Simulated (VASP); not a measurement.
# Al2O3 (a cell with a defect) in VASP: single point with PBEsol

Aim: the single point of Al2O3 (a cell with a defect) with PBEsol.

Program: VASP 6.6.1. These are calculated values, not measurements. Logs are shortened: lines on timing, memory, paths and dates and some standing lists are left out, and cuts for length are marked.

## 1. The cell of the first run

The cell holds a defect, 120 atoms: a = 9.548 Å, b = 9.548 Å, c = 13.014 Å, α = 90.00°, β = 90.00°, γ = 120.00°.

## 2. Single point, PBEsol

Contents of INCAR:

```
SYSTEM = Al2O3
ALGO = Normal ; EDIFF = 1E-6
ENCUT = 520 ; GGA = PS
GGA_COMPAT = .FALSE. ; ISIF = 2
ISMEAR = -1 ; ISYM = -1
LASPH = .TRUE. ; LCHARG = .FALSE.
LREAL = Auto ; LWAVE = .FALSE.
NBANDS = 354 ; NELM = 120
PREC = Accurate ; SIGMA = 0.05
```

Contents of KPOINTS:

```
explicit points
1
Reciprocal
  0.25000000   0.25000000   0.25000000 1
```

Contents of POSCAR:

```
Al2O3
1.0
    9.5478620000      0.0000000000      0.0000000000
   -4.7739310000      8.2686910000      0.0000000000
    0.0000000000      0.0000000000     13.0135760000
Al O
48 72
Direct
    0.3316940000      0.1665800000      0.1844820000
    0.3322890000      0.6667120000      0.1844870000
    0.8321830000      0.1670170000      0.1836450000
    0.8323420000      0.6672850000      0.1847110000
    0.1662650000      0.3332990000      0.0176700000
    0.1663860000      0.8351050000      0.0196700000
[... 112 lines left out ...]
    0.6560790000      0.4816430000      0.9207660000
    0.6660900000      0.9855880000      0.9154250000
```

Potentials or basis: VASP PAW PBE potentials, release 64 (Al, O).

The run is started by

```bash
$ cat potpaw_PBE.64/Al/POTCAR potpaw_PBE.64/O/POTCAR > POTCAR
$ mpirun -np 1 vasp_std > vasp.out
```

OUTCAR:

```text
SYSTEM = Al2O3
   EDIFF = 1E-6
   ENCUT = 520
   GGA = PS
   ISIF = 2
   ISMEAR = -1
   ISYM = -1
   LASPH = .TRUE.
   LREAL = Auto
   NELM = 120
   PREC = Accurate

 ion  position               nearest neighbor table
   1  0.332  0.167  0.184-  59 1.86  61 1.86  49 1.86  88 1.96  53 1.97  65 1.98  41 2.66  21 2.80
                            24 2.80  23 2.80   9 3.22  11 3.22  10 3.23
   2  0.332  0.667  0.184-  60 1.86  50 1.86  62 1.86  66 1.96  54 1.97  89 1.98  42 2.65  22 2.80
                            24 2.80  23 2.80  12 3.22   9 3.22  10 3.23
   3  0.832  0.167  0.184-  63 1.86  57 1.86  51 1.86  55 1.97  67 1.97  90 1.98  43 2.66  21 2.79
                            23 2.80  22 2.80   9 3.22  11 3.23  12 3.23
   4  0.832  0.667  0.185-  64 1.86  58 1.86  52 1.86  91 1.96  68 1.97  56 1.98  44 2.65  21 2.80
                            24 2.80  22 2.80  10 3.22  12 3.22  11 3.24
   5  0.166  0.333  0.018-  65 1.86  54 1.86  90 1.86 105 1.96 117 1.96  80 1.98  45 2.67  41 2.79
                            43 2.81  42 2.81  24 3.22  21 3.23  22 3.23
   6  0.166  0.835  0.020-  53 1.84  91 1.86  66 1.87  81 1.89 118 1.99 106 2.00  46 2.68  41 2.79
                            42 2.82  44 2.82  23 3.21  21 3.22  22 3.22
   7  0.664  0.334  0.019-  88 1.86  67 1.86  56 1.86 119 1.93  82 1.99 107 2.00  47 2.65  44 2.79
                            41 2.79  43 2.81  24 3.21  23 3.22  22 3.23
   8  0.667  0.834  0.017-  68 1.86  55 1.86  89 1.86 120 1.97  83 1.98 108 1.98  48 2.66  42 2.78
                            44 2.79  43 2.80  21 3.22  24 3.23  23 3.24
   9  0.165  0.333  0.313-  61 1.86  50 1.86  57 1.86  76 1.96 100 1.97  72 1.98  13 2.65  18 2.79
[... 19 lines left out ...]
  19  0.498  0.000  0.350-  74 1.85  79 1.86 101 1.86  62 1.97  59 1.97  51 1.98  23 2.65  11 2.79
                            10 2.80  12 2.80  39 3.20  37 3.22  38 3.23
  20  0.498  0.500  0.350-  78 1.86 100 1.86  75 1.86  60 1.97  61 1.97  52 1.97  24 2.65   9 2.80
                            12 2.80  11 2.80  40 3.22  38 3.22  37 3.23
  21  0.998  0.000  0.147-  91 1.85  65 1.86  55 1.86  57 1.96  64 1.98  49 1.98  17 2.65   3 2.79
                             4 2.80   1 2.80   6 3.22   8 3.22   5 3.23
  22  0.999  0.501  0.147-  56 1.86  66 1.86  90 1.86  50 1.97  63 1.97  58 1.97  18 2.65   2 2.80
                             3 2.80   4 2.80   6 3.22   5 3.23   7 3.23
  23  0.499  0.000  0.147-  53 1.86  89 1.86  67 1.86  59 1.97  51 1.97  62 1.98  19 2.65   3 2.80
                             2 2.80   1 2.80   6 3.21   7 3.22   8 3.24
  24  0.499  0.500  0.147-  54 1.86  88 1.86  68 1.86  52 1.97  61 1.97  60 1.97  20 2.65   2 2.80
                             4 2.80   1 2.80   7 3.21   5 3.22   8 3.23
  25  0.002  0.005  0.646-  94 1.84  69 1.86  99 1.89  85 1.94 113 1.96 111 1.98  29 2.66  33 2.74
                            34 2.77  36 2.79  13 3.19  14 3.24  16 3.26
  26  0.000  0.496  0.641-  70 1.82  95 1.87  98 1.87 112 1.95  84 1.96 114 2.03 104 2.59  36 2.78
                            35 2.81  30 2.82  33 2.92  13 3.17  15 3.21  14 3.22
  27  0.498  0.998  0.646-  97 1.86  71 1.86  92 1.87 115 1.96 109 1.97  87 1.98  31 2.66  36 2.79
                            35 2.80  34 2.81  14 3.22  16 3.22  15 3.28
  28  0.509  0.500  0.640-  96 1.88  93 1.88 116 1.99  86 2.02 110 2.10  32 2.73  33 2.79  34 2.81
                            35 2.88  15 3.04  16 3.19  13 3.26
  29  0.000  0.002  0.851-  80 1.86 118 1.86 108 1.87  85 1.94 111 1.98 113 1.98  25 2.66  45 2.79
                            46 2.80  48 2.81  41 3.22  43 3.23  44 3.26
  30  0.007  0.505  0.857- 117 1.81 107 1.88  81 1.88 104 1.88 114 1.99  84 2.00  45 2.78  46 2.79
                            26 2.82  47 2.95  42 3.16  43 3.21  44 3.22
  31  0.498  0.997  0.851- 106 1.84 120 1.86  82 1.87 115 1.94  87 1.97 109 1.98  27 2.66  47 2.75
                            48 2.78  46 2.78  42 3.20  43 3.23  41 3.26
  32  0.496  0.499  0.850- 119 1.86 105 1.86  83 1.87 110 1.95  86 1.95 116 1.99  28 2.73  45 2.78
                            47 2.80  48 2.81  41 3.23  42 3.23  44 3.25
  33  0.838  0.680  0.685-  85 1.85 116 1.85 104 1.90  99 1.92  95 1.96 112 2.06  40 2.67  25 2.74
                            28 2.79  26 2.92  48 3.17  46 3.20
  34  0.332  0.167  0.684-  86 1.85 113 1.86 109 1.87  96 1.97  69 1.98  92 1.98  37 2.66  25 2.77
                            27 2.81  28 2.81  47 3.19  46 3.23  45 3.23
  35  0.333  0.665  0.684- 110 1.84  87 1.85 114 1.87  93 1.97  70 1.98  97 1.99  38 2.67  27 2.80
[... 80 lines left out ...]
 102  0.818  0.487  0.414-  40 1.86  18 1.86  11 1.97  15 1.98
 103  0.818  0.986  0.415-  39 1.86  17 1.86  16 1.97  12 1.97
 104  0.868  0.563  0.792- 112 1.49  30 1.88  33 1.90  47 2.18  26 2.59
 105  0.317  0.333  0.916-  41 1.86  32 1.86   5 1.96  45 1.98
 106  0.320  0.834  0.916-  31 1.84  42 1.86  46 1.98   6 2.00
 107  0.818  0.334  0.914-  43 1.87  30 1.88  47 1.97   7 2.00
 108  0.820  0.833  0.915-  44 1.86  29 1.87  48 1.98   8 1.98
 109  0.346  1.000  0.748-  46 1.85  34 1.87  27 1.97  31 1.98
 110  0.346  0.500  0.749-  35 1.84  45 1.85  32 1.95  28 2.10
[... 8 lines left out ...]
 119  0.656  0.482  0.921-  32 1.86  44 1.88   7 1.93  47 2.03
 120  0.666  0.986  0.915-  43 1.86  31 1.86   8 1.97  48 1.97

IMPORTANT INFORMATION: All symmetrisations will be switched off!
NOSYMM: (Re-)initialisation of all symmetry stuff for point group C_1.

----------------------------------------------------------------------------------------

                                     Primitive cell

  volume of cell :    1027.4000

  direct lattice vectors                    reciprocal lattice vectors
     9.547862000  0.000000000  0.000000000     0.104735489  0.060469063  0.000000000
    -4.773931000  8.268691000  0.000000000     0.000000000  0.120938127  0.000000000
     0.000000000  0.000000000 13.013576000     0.000000000  0.000000000  0.076842829

  length of vectors
     9.547862000  9.547861962 13.013576000     0.120938126  0.120938127  0.076842829

  position of ions in fractional coordinates (direct lattice)
     0.331694000  0.166580000  0.184482000
     0.332289000  0.666712000  0.184487000
     0.832183000  0.167017000  0.183645000
     0.832342000  0.667285000  0.184711000
     0.166265000  0.333299000  0.017670000
     0.166386000  0.835105000  0.019670000
[... 112 lines left out ...]
     0.656079000  0.481643000  0.920766000
     0.666090000  0.985588000  0.915425000

  ion indices of the primitive-cell ions
   primitive index   ion index
                 1           1
                 2           2
                 3           3
                 4           4
                 5           5
                 6           6
[... 99 lines left out ...]
               106         106
               107         107
   k-points           NKPTS =      1   k-points in BZ     NKDIM =      1   number of bands    NBANDS=    354
   number of dos      NEDOS =    301   number of ions     NIONS =    120
   total plane-waves  NPLWV = 508032
   dimension x,y,z NGX =    72 NGY =   72 NGZ =   98
   dimension x,y,z NGXF=   144 NGYF=  144 NGZF=  196
   ions per type =              48  72
   NGX,Y,Z   is equivalent  to a cutoff of  12.54, 12.54, 12.52 a.u.
   NGXF,Y,Z  is equivalent  to a cutoff of  25.07, 25.07, 25.04 a.u.
 SYSTEM =  Al2O3
   PREC   = accura    normal or accurate (medium, high low for compatibility)
   ISTART =      0    job   : 0-new  1-cont  2-samecut
   ICHARG =      2    charge: 1-file 2-atom 10-const
   ISPIN  =      1    spin polarized calculation?
   LNONCOLLINEAR =      F non collinear calculations
   LSORBIT =      F    spin-orbit coupling
   LASPH  =      T    aspherical Exc in radial PAW
   ENCUT  =  520.0 eV  38.22 Ry    6.18 a.u.  17.75 17.75 24.20*2*pi/ulx,y,z
   NELM   =    120;   NELMIN=  2; NELMDL= -5     # of ELM steps
   EDIFF  = 0.1E-05   stopping-criterion for ELM
   LREAL  =      T    real-space projection
   EDIFFG = 0.1E-04   stopping-criterion for IOM
   NSW    =      0    number of steps for IOM
   IBRION =     -1    ionic relax: 0-MD 1-quasi-New 2-CG
   NFREE  =      0    steps in history (QN), initial steepest desc. (CG)
   ISIF   =      2    stress and relaxation
   ISYM   =     -1    0-nonsym 1-usesym 2-fastsym
   POTIM  = 0.5000    time-step for ionic-motion
   TEBEG  =    0.0;   TEEND  =   0.0 temperature during run
   PSTRESS=    0.0 pullay stress
   NELECT =     576.0000    total number of electrons
   NUPDOWN=      -1.0000    fix difference up-down
   EMIN   =  10.00;   EMAX   =-10.00  energy-range for DOS
   EFERMI =   0.00;   METHOD = LEGACY
   ISMEAR =    -1;   SIGMA  =   0.05  broadening in eV -4-tet -1-fermi 0-gaus
   EFERMI_NEDOS =   21; number of points for ismear=-14 and -15
   IALGO  =     38    algorithm
   IMIX   =      4    mixing-type and parameters
     AMIX     =   0.40;   BMIX     =  1.00
     AMIX_MAG =   1.60;   BMIX_MAG =  1.00
  volume/ion in A,a.u.               =       8.56        57.78
  Fermi-wavevector in a.u.,A,eV,Ry     =   1.349903  2.550946 24.793045  1.822237
  Thomas-Fermi vector in A             =   2.477451
   LORBIT       =      0    0 simple, 1 ext, 2 COOP (PROOUT), +10 PAW based schemes
   GGA     = PS    functional components
   LHFCALC =     F    Hartree Fock is set to
   AEXX    =    0.0000 exact exchange contribution
   IVDW    =     0    specifies the selected vdW correction
   LEPSILON=     F    determine dielectric tensor
   LRPA    =     F    only Hartree local field effects (RPA)
 non-spin polarized calculation
  energy-cutoff  :      520.00
  volume of cell :     1027.40
 maximum number of plane-waves:     27659
 NGX is ok and might be reduce to    70

 number of electron     575.9999946 magnetization

 Free energy of the ion-electron system (eV)
  ---------------------------------------------------
  ext. energy  EPLUGINS =         0.00000000
  ---------------------------------------------------
  free energy    TOTEN  =      -933.74427714 eV

  energy without entropy =     -933.74427714  energy(sigma->0) =     -933.74427714

 E-fermi :   9.8111     XC(G=0): -11.9153

 val. band max:        8.6659223468   @ k =   0.2500   0.2500   0.2500
 cond. band min:      10.9382576711   @ k =   0.2500   0.2500   0.2500
 fundamental gap:      2.2723353243
 Fermi energy:         9.8110926655

 k-point     1 :       0.2500    0.2500    0.2500
  band No.  band energies     occupation
      1     -15.6879      2.00000
      2     -12.9203      2.00000
      3     -12.7126      2.00000
      4     -12.6710      2.00000
      5     -12.5908      2.00000
      6     -12.4639      2.00000
[... 292 lines left out ...]
    299      14.8452      0.00000
    300      15.1277      0.00000
 [bands above 300 left out]

------------------------ aborting loop because EDIFF is reached ----------------------------------------

  FORCE on cell =-STRESS in cart. coord.  units (eV):
  Direction    XX          YY          ZZ          XY          YZ          ZX
  --------------------------------------------------------------------------------------
  -------------------------------------------------------------------------------------
  Total        7.3190789     12.4597877      9.9044332      2.1200916      1.8837003      0.9248033
  in kB       11.4137266     19.4303971     15.4454534      3.3061736      2.9375335      1.4421831
  external PRESSURE =      15.4298590 kB  Pullay stress =       0.0000000 kB

 VOLUME and BASIS-vectors are now :
 -----------------------------------------------------------------------------
  energy-cutoff  :      520.00
  volume of cell :     1027.40
      direct lattice vectors                 reciprocal lattice vectors
     9.547862000  0.000000000  0.000000000     0.104735489  0.060469063  0.000000000
    -4.773931000  8.268691000  0.000000000     0.000000000  0.120938127  0.000000000
     0.000000000  0.000000000 13.013576000     0.000000000  0.000000000  0.076842829

 POSITION                                       TOTAL-FORCE (eV/Angst)
 -----------------------------------------------------------------------------------
      2.37173      1.37740      2.40077        -0.003735     -0.001029      0.000493
     -0.01019      5.51284      2.40084        -0.001717      0.001234     -0.001140
      7.14824      1.38101      2.38988        -0.004420      0.000698     -0.002157
      4.76151      5.51757      2.40375        -0.003642     -0.001639     -0.000311
     -0.00367      2.75595      0.22995        -0.001319      0.001373     -0.006909
     -2.39810      6.90523      0.25598         0.001492      0.004969     -0.002617
[... 112 lines left out ...]
      3.96482      3.98256     11.98246        -0.002512     -0.002057      0.000187
      1.65461      8.14952     11.91295         0.002661     -0.001292      0.000513
 -----------------------------------------------------------------------------------
    total drift:                                0.082232      0.016112      0.036580

  FREE ENERGIE OF THE ION-ELECTRON SYSTEM (eV)
  ---------------------------------------------------
  free  energy   TOTEN  =      -933.7442771394 eV

  energy  without entropy=     -933.7442771388  energy(sigma->0) =     -933.74427714
```

Run time: 23 min. Hardware: 1 thread of AMD EPYC 7R43 (Zen 3), shared host; peak memory 0.99 GiB.

What came out:

```yaml
Free_energy: -933.7443 eV
Pressure: 1.5 GPa
Largest_force: 0.235 eV/Å
Band_gap_on_the_k_mesh: 2.27 eV
```

Forces in eV/Å, atoms in the order of the input:
```
Al  -0.004 -0.001  0.000
Al  -0.002  0.001 -0.001
Al  -0.004  0.001 -0.002
Al  -0.004 -0.002  0.000
Al  -0.001  0.001 -0.007
Al   0.001  0.005 -0.003
Al  -0.002 -0.004 -0.002
Al   0.001 -0.002 -0.004
Al  -0.002 -0.001  0.004
Al  -0.001 -0.001  0.004
Al  -0.001  0.003  0.004
Al  -0.001 -0.001  0.003
Al   0.001  0.004 -0.001
Al  -0.001 -0.001 -0.001
Al   0.003  0.000  0.013
Al   0.000  0.001 -0.003
Al  -0.002  0.000 -0.002
Al  -0.003  0.001  0.001
Al  -0.004 -0.002  0.000
Al   0.002  0.002 -0.001
Al  -0.003  0.001  0.002
Al   0.000 -0.001  0.004
Al   0.000 -0.001  0.002
Al   0.000  0.002  0.000
Al   0.000 -0.001 -0.002
Al  -0.010 -0.001 -0.007
Al   0.000  0.002  0.002
Al   0.002 -0.004  0.008
Al  -0.001 -0.002 -0.003
Al  -0.006  0.000 -0.004
Al  -0.001  0.002 -0.007
Al  -0.002 -0.001 -0.008
Al   0.003 -0.002 -0.005
Al  -0.002  0.002 -0.001
Al   0.002 -0.002 -0.009
Al  -0.011  0.003 -0.004
Al  -0.004 -0.001  0.003
Al  -0.005 -0.003  0.005
Al  -0.001 -0.003  0.000
Al  -0.002 -0.003  0.003
Al   0.000  0.001  0.003
Al  -0.001 -0.003  0.001
Al  -0.002  0.000  0.000
Al   0.001 -0.002 -0.006
Al  -0.003  0.001  0.004
Al  -0.008 -0.002  0.003
Al   0.002  0.003  0.000
Al   0.002  0.002  0.001
O   -0.004  0.000  0.000
O   -0.002  0.000  0.003
O   -0.002 -0.001  0.001
O   -0.001 -0.001  0.004
O   -0.003  0.006  0.003
O   -0.004  0.003  0.000
O   -0.002  0.005  0.001
O   -0.004  0.003  0.001
O    0.007 -0.004  0.001
O    0.005 -0.004  0.001
O    0.006 -0.003  0.001
O    0.006 -0.005  0.002
O    0.007  0.004  0.002
O    0.005  0.003  0.001
O    0.005  0.005  0.002
O    0.005  0.004  0.000
O    0.005 -0.001  0.000
O    0.004 -0.002  0.001
O    0.004 -0.001 -0.001
O    0.002 -0.001  0.003
O   -0.001  0.001 -0.001
O    0.010  0.006 -0.006
O    0.001  0.005  0.000
O    0.000  0.005 -0.005
O   -0.001  0.006  0.002
O    0.002  0.006  0.000
O   -0.002  0.002 -0.001
O    0.004 -0.002  0.000
O    0.008  0.001  0.001
O    0.009  0.003 -0.003
O    0.008  0.001 -0.008
O    0.005  0.004  0.001
O   -0.004 -0.005 -0.013
O    0.000  0.001  0.008
O    0.004  0.003 -0.004
O   -0.001  0.002  0.001
O    0.006  0.004  0.004
O   -0.006  0.010 -0.004
O   -0.004  0.007  0.001
O   -0.001 -0.005 -0.001
O   -0.003 -0.003  0.002
O   -0.003 -0.003 -0.001
O    0.002 -0.007 -0.002
O   -0.005  0.001 -0.002
O   -0.006 -0.003  0.000
O   -0.009  0.003 -0.004
O   -0.004 -0.003  0.001
O    0.001 -0.003 -0.001
O    0.001 -0.008  0.000
O   -0.004  0.016  0.015
O   -0.001 -0.002 -0.005
O    0.000 -0.004 -0.003
O    0.002 -0.004 -0.004
O    0.002 -0.005 -0.003
O    0.001 -0.003 -0.003
O    0.035  0.141  0.185
O   -0.003  0.002  0.000
O   -0.008 -0.002  0.002
O    0.003 -0.002  0.000
O   -0.007  0.002 -0.002
O    0.009  0.002  0.003
O    0.008  0.002  0.004
O    0.010 -0.003  0.004
O   -0.030 -0.134 -0.182
O   -0.002 -0.007 -0.002
O   -0.001 -0.004  0.001
O    0.002  0.000 -0.002
O   -0.005 -0.008  0.001
O    0.011 -0.006  0.007
O    0.004 -0.008  0.001
O   -0.003 -0.002  0.000
O    0.003 -0.001  0.001
```

Stress tensor (GPa, compression positive):
```
1.14 0.33 0.14
0.33 1.94 0.29
0.14 0.29 1.54
```

Caveat: the PAW data sets were made with another functional, which shifts forces and pressure a little.
